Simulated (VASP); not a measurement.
# CrO2 (P4_2/mnm) in VASP: single point with PBEsol

Aim: the single point of CrO2 with PBEsol.

All numbers are computed with VASP 6.6.1; they aren't measurements. Logs are shortened: lines on timing, memory, paths and dates and some standing lists are left out, and cuts for length are marked.

### Step 1. The cell of the first run

The structure is tetragonal, space group P4_2/mnm (No. 136). Conventional cell: a = 4.239 Å, b = 4.239 Å, c = 2.822 Å, α = 90.00°, β = 90.00°, γ = 90.00°. Within 2.4 Å of Cr (site symmetry mmm) lie 6 O at 1.81 to 1.84 Å. O (site symmetry m2m) has 3 Cr at 1.81 to 1.84 Å and 1 O at 2.38 Å within 2.4 Å.

### Step 2. Single point, PBEsol, collinear spin, ferromagnetic start (8.45 Å³/atom)

Input file INCAR:

```
SYSTEM = CrO2
PREC = Accurate
ENCUT = 520
EDIFF = 1E-6
ISMEAR = 0
SIGMA = 0.1
LREAL = .False.
LASPH = .True.
NELM = 150
ALGO = Normal
ISIF = 2
LWAVE = .False.
LCHARG = .True.
ISPIN = 2
MAGMOM = 1.87 1.87 0 0 0 0
LORBIT = 11
LMAXMIX = 4
GGA = PS
LELF = .True.
LVHAR = .True.
NBANDS = 37
```

Input file KPOINTS:

```
Automatic mesh
0
Gamma
  8 8 12
  0 0 0
```

Input file POSCAR:

```
CrO2
1.0
    4.2388856322      0.0000000000      0.0000000000
    0.0000000000      4.2388856322      0.0000000000
    0.0000000000      0.0000000000      2.8215205240
Cr O
2 4
Direct
    0.0000000000      0.0000000000      0.0000000000
    0.5000000000      0.5000000000      0.5000000000
    0.3018965316      0.3018965316      0.0000000000
    0.1981034684      0.8018965316      0.5000000000
    0.6981034684      0.6981034684      0.0000000000
    0.8018965316      0.1981034684      0.5000000000
```

Potentials or basis: VASP PAW PBE potentials, release 64 (Cr_pv, O).

Command:

```bash
$ cat potpaw_PBE.64/Cr_pv/POTCAR potpaw_PBE.64/O/POTCAR > POTCAR
$ mpirun -np 1 vasp_std > vasp.out
```

OUTCAR:

```text
SYSTEM = CrO2
   PREC = Accurate
   ENCUT = 520
   EDIFF = 1E-6
   ISMEAR = 0
   LREAL = .False.
   LASPH = .True.
   NELM = 150
   ISIF = 2
   ISPIN = 2
   LORBIT = 11
   GGA = PS

 ion  position               nearest neighbor table
   1  0.000  0.000  0.000-   3 1.81   5 1.81   4 1.84   6 1.84   4 1.84   6 1.84
   2  0.500  0.500  0.500-   4 1.81   6 1.81   5 1.84   3 1.84   3 1.84   5 1.84
   3  0.302  0.302  0.000-   1 1.81   2 1.84   2 1.84
   4  0.198  0.802  0.500-   2 1.81   1 1.84   1 1.84
   5  0.698  0.698  0.000-   1 1.81   2 1.84   2 1.84
   6  0.802  0.198  0.500-   2 1.81   1 1.84   1 1.84

  LATTYP: Found a simple tetragonal cell.
 ALAT       =     4.2388856322
 C/A-ratio  =     0.6656278958

  Lattice vectors:

 A1 = (   4.2388856322,   0.0000000000,   0.0000000000)
 A2 = (   0.0000000000,   4.2388856322,   0.0000000000)
 A3 = (   0.0000000000,   0.0000000000,   2.8215205240)

Analysis of symmetry for initial positions (statically):
=====================================================================
 Subroutine PRICEL returns:
 Original cell was already a primitive cell.

 Routine SETGRP: Setting up the symmetry group for a
 simple tetragonal supercell.

 Subroutine GETGRP returns: Found 16 space group operations
 (whereof  8 operations were pure point group operations)
 out of a pool of 16 trial point group operations.

The static configuration has the point symmetry D_2h.
 The point group associated with its full space group is D_4h.

Analysis of symmetry for dynamics (positions and initial velocities):
=====================================================================
 Subroutine PRICEL returns:
 Original cell was already a primitive cell.

 Routine SETGRP: Setting up the symmetry group for a
 simple tetragonal supercell.

 Subroutine GETGRP returns: Found 16 space group operations
 (whereof  8 operations were pure point group operations)
 out of a pool of 16 trial point group operations.

The dynamic configuration has the point symmetry D_2h.
 The point group associated with its full space group is D_4h.

Analysis of structural, dynamic, and magnetic symmetry:
=====================================================================
 Subroutine PRICEL returns:
 Original cell was already a primitive cell.

 Routine SETGRP: Setting up the symmetry group for a
 simple tetragonal supercell.

 Subroutine GETGRP returns: Found 16 space group operations
 (whereof  8 operations were pure point group operations)
 out of a pool of 16 trial point group operations.

The overall configuration has the point symmetry D_2h.
 The point group associated with its full space group is D_4h.
[... 145 lines left out ...]

 number of electron      48.0000033 magnetization       3.9999439

 Free energy of the ion-electron system (eV)
  ---------------------------------------------------
  ext. energy  EPLUGINS =         0.00000000
  ---------------------------------------------------
  free energy    TOTEN  =       -52.58353405 eV

  energy without entropy =      -52.57575194  energy(sigma->0) =      -52.57964299

 E-fermi :   7.3234     XC(G=0): -12.8869

 val. band max:        7.3183654326   @ k =   0.1250   0.1250   0.2500
 cond. band min:       7.3327382565   @ k =   0.3750   0.1250   0.1667
 fundamental gap:      0.0143728240
 Fermi energy:         7.3234264814

 spin component 1

 k-point     1 :       0.0000    0.0000    0.0000
  band No.  band energies     occupation
      1     -37.6547      1.00000
      2     -37.6547      1.00000
      3     -37.4808      1.00000
      4     -37.4808      1.00000
      5     -37.4034      1.00000
      6     -37.3772      1.00000
[... 925 lines left out ...]
     35      18.0098      0.00000
     36      18.0098      0.00000

 [... further k-points ...]

 spin component 2

 k-point     1 :       0.0000    0.0000    0.0000
  band No.  band energies     occupation
      1     -35.7707      1.00000
      2     -35.7707      1.00000
      3     -35.3856      1.00000
      4     -35.3856      1.00000
      5     -35.1776      1.00000
      6     -35.1470      1.00000
[... 925 lines left out ...]
     35      18.2282      0.00000
     36      18.2282      0.00000

 [... further k-points ...]

 [bands above 36 left out]

------------------------ aborting loop because EDIFF is reached ----------------------------------------

  FORCE on cell =-STRESS in cart. coord.  units (eV):
  Direction    XX          YY          ZZ          XY          YZ          ZX
  --------------------------------------------------------------------------------------
  -------------------------------------------------------------------------------------
  Total        9.7595853      9.7595853      9.8742269      0.0000000      0.0000000      0.0000000
  in kB      308.4290921    308.4290921    312.0520744      0.0000000      0.0000000      0.0000000
  external PRESSURE =     309.6367529 kB  Pullay stress =       0.0000000 kB

 VOLUME and BASIS-vectors are now :
 -----------------------------------------------------------------------------
  energy-cutoff  :      520.00
  volume of cell :       50.70
      direct lattice vectors                 reciprocal lattice vectors
     4.238885632  0.000000000  0.000000000     0.235911059  0.000000000  0.000000000
     0.000000000  4.238885632  0.000000000     0.000000000  0.235911059  0.000000000
     0.000000000  0.000000000  2.821520524     0.000000000  0.000000000  0.354418829

 POSITION                                       TOTAL-FORCE (eV/Angst)
 -----------------------------------------------------------------------------------
      0.00000      0.00000      0.00000         0.000000      0.000000      0.000000
      2.11944      2.11944      1.41076         0.000000      0.000000      0.000000
      1.27970      1.27970      0.00000        -0.016912     -0.016912      0.000000
      0.83974      3.39915      1.41076         0.016912     -0.016912      0.000000
      2.95918      2.95918      0.00000         0.016912      0.016912     -0.000000
      3.39915      0.83974      1.41076        -0.016912      0.016912     -0.000000
 -----------------------------------------------------------------------------------
    total drift:                                0.000000     -0.000000     -0.000000

  FREE ENERGIE OF THE ION-ELECTRON SYSTEM (eV)
  ---------------------------------------------------
  free  energy   TOTEN  =       -52.5835340491 eV

  energy  without entropy=      -52.5757519361  energy(sigma->0) =      -52.57964299

 total charge

# of ion       s       p       d       tot
------------------------------------------
    1        0.412   6.598   4.233  11.242
    2        0.412   6.598   4.233  11.242
    3        1.573   3.516   0.000   5.089
    4        1.573   3.516   0.000   5.089
    5        1.573   3.516   0.000   5.089
    6        1.573   3.516   0.000   5.089
--------------------------------------------------
tot          7.115  27.259   8.465  42.839

 magnetization (x)

# of ion       s       p       d       tot
------------------------------------------
    1        0.021   0.037   1.942   2.000
    2        0.021   0.037   1.942   2.000
    3       -0.002  -0.029   0.000  -0.031
    4       -0.002  -0.029   0.000  -0.031
    5       -0.002  -0.029   0.000  -0.031
    6       -0.002  -0.029   0.000  -0.031
--------------------------------------------------
tot          0.032  -0.041   3.884   3.876
```

stdout:

```text
POSCAR found type information on POSCAR CrO
 POSCAR found :  2 types and       6 ions
 scaLAPACK will be used
 -----------------------------------------------------------------------------
|                                                                             |
|                                                                             |
|     You enforced a specific xc type in the INCAR file but a different       |
|     I HOPE YOU KNOW WHAT YOU ARE DOING!                                     |
|                                                                             |
 -----------------------------------------------------------------------------

 LDA part: xc-table for (Slater+PW92), standard interpolation
 POSCAR, INCAR and KPOINTS ok, starting setup
 FFT: planning ... GRIDC
 FFT: planning ... GRID_SOFT
 FFT: planning ... GRID
 WAVECAR not read
 entering main loop
```

Run time: 4.1 min. Hardware: 1 thread of Intel Xeon (Emerald Rapids), shared host; peak memory 0.38 GiB.

Results:

| Property | Result |
| --- | --- |
| Free energy | -52.5835 eV |
| Pressure | 31.0 GPa |
| Largest force | 0.024 eV/Å |
| Band gap on the k mesh | zero (filled and empty bands overlap) |
| Net moment | 4.00 μB per cell |
| Site moments | Cr +2.00; O -0.03 μB |
| Valence electrons inside the program's atomic spheres | Cr 11.24; O 5.09 |

Forces on the atoms (eV/Å):
```
Cr   0.000  0.000  0.000
Cr   0.000  0.000  0.000
O   -0.017 -0.017  0.000
O    0.017 -0.017  0.000
O    0.017  0.017  0.000
O   -0.017  0.017  0.000
```

Stress tensor (GPa, compression positive):
```
30.84  0.00  0.00
 0.00 30.84  0.00
 0.00  0.00 31.21
```

Caveat: the cell stands under pressure; the PAW data sets were made with another functional, which shifts forces and pressure a little; semilocal functionals often make such compounds metallic where correlation or magnetic order opens a gap, which also shifts bond lengths; the run started ferromagnetic, and an antiferromagnetic order may lie lower in energy. With open d or f shells a metallic result of PBEsol can be an artefact of self-interaction; +U or a hybrid may open a gap.
